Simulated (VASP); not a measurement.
Set up this calculation in VASP 6.6.1, as the native input.

* Task: single point
* Functional: LDA
* Potentials or basis: VASP PAW LDA potentials, release 64 (Pb_d, Se)
* Cutoff: 500 eV
* k mesh: 10 × 10 × 10
* Occupations: gaussian, width 0.01 eV
* Spin: no spin polarisation
* Dipole correction: no
* Further INCAR settings: ALGO = Normal; EDIFF = 1e-06; NBANDS = 17

The structure of PbSe lies in POSCAR:

```
PbSe
1.0
    0.0000000000      3.0210732688      3.0210732688
    3.0210732688      0.0000000000      3.0210732688
    3.0210732688      3.0210732688      0.0000000000
Pb Se
1 1
Direct
    0.0000000000      0.0000000000      0.0000000000
    0.5000000000      0.5000000000      0.5000000000
```

These files were run (other wordings do the same):

INCAR

```
SYSTEM = PbSe
PREC     = Accurate       ! precision mode
ENCUT    = 500            ! plane-wave cutoff, eV
EDIFF    = 1E-6           ! SCF threshold, eV
ISMEAR   = 0              ! smearing method
SIGMA    = 0.01           ! smearing width, eV
LREAL    = .FALSE.        ! projectors in reciprocal space
LASPH    = .TRUE.         ! aspherical terms in the spheres
NELM     = 120            ! most SCF steps
ALGO     = Normal         ! electronic algorithm
ISIF     = 2              ! what is computed and relaxed
LWAVE    = .FALSE.        ! write WAVECAR
LCHARG   = .FALSE.        ! write CHGCAR
GGA      = CA             ! functional
NBANDS   = 17             ! bands
GGA_COMPAT= .FALSE.
```

KPOINTS

```
regular mesh
0
G
  10 10 10
  0 0 0
```

Potentials or basis: VASP PAW LDA potentials, release 64 (Pb_d, Se).

Run with:

```console
$ cat potpaw_LDA.64/Pb_d/POTCAR potpaw_LDA.64/Se/POTCAR > POTCAR
$ mpirun -np 1 vasp_std > vasp.out
```

Results of the run:

```yaml
Pressure: 0.1 GPa
Band_gap_on_the_k_mesh: 0.03 eV
```

Caveat: spin-orbit coupling is left out, which moves the levels of the heavy elements.

It took 34 s on 1 thread of Intel Xeon 8481C, with other jobs on the host, peak memory 0.18 GiB.
